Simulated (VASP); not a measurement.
The system is YbBe5.

```
CELL_PARAMETERS angstrom
0.00000 3.19599 3.19599
3.19599 0.00000 3.19599
3.19599 3.19599 0.00000
ATOMIC_POSITIONS crystal
Yb 0.00000 0.00000 0.00000
Be 0.25000 0.25000 0.25000
Be 0.12959 0.62347 0.62347
Be 0.62347 0.62347 0.62347
Be 0.62347 0.62347 0.12959
Be 0.62347 0.12959 0.62347
```

```yaml
Program: VASP 6.6.1
Task: relaxation of cell and atoms
Functional: PBE
Potentials_or_basis: VASP PAW PBE potentials, release 64 (Yb, Be)
Cutoff: 600 eV
k_mesh: 6 × 6 × 6
Occupations: gaussian, width 0.1 eV
Spin: no spin polarisation
```

At the start: pressure 6.0 GPa; volume 10.88 Å³/atom.

Where does the relaxation end?

Over 4 steps the energy falls by 12.3 meV/atom and the volume is 11.57 Å³/atom (+6.4 %); space group F-43m (No. 216, to 0.05 Å).

Step by step:
```csv
step,energy change (eV),largest force (eV/Å),pressure (GPa),volume (Å³)
1,0.0000,0.0104,5.97,65.29
2,-0.0732,0.0297,0.63,69.19
3,-0.0727,0.0333,-1.37,69.97
4,-0.0735,0.0309,-0.16,69.44
```

Final structure:
```cif
data_structure
_symmetry_space_group_name_H-M 'P 1'
_symmetry_Int_Tables_number 1
_cell_length_a 4.6135
_cell_length_b 4.6135
_cell_length_c 4.6135
_cell_angle_alpha 60.000
_cell_angle_beta 60.000
_cell_angle_gamma 60.000
_cell_volume 69.44
loop_
_atom_site_label
_atom_site_type_symbol
_atom_site_fract_x
_atom_site_fract_y
_atom_site_fract_z
_atom_site_occupancy
Yb1 Yb 0.00000 0.00000 0.00000 1
Be1 Be 0.25000 0.25000 0.25000 1
Be2 Be 0.12945 0.62352 0.62352 1
Be3 Be 0.62352 0.62352 0.62352 1
Be4 Be 0.62352 0.62352 0.12945 1
Be5 Be 0.62352 0.12945 0.62352 1
```

Caveat: without U or exact exchange the f levels are misplaced, which can close gaps and shift moments and volumes.

The PBE cell relaxation behind this (6 atoms in its input) took 6.4 min (wall time) on one MPI rank of Intel Xeon Platinum 8259CL (Skylake/Cascade Lake). The command was `mpirun -np 1 vasp_std > vasp.out`. The host was shared with other jobs, which can slow a run.
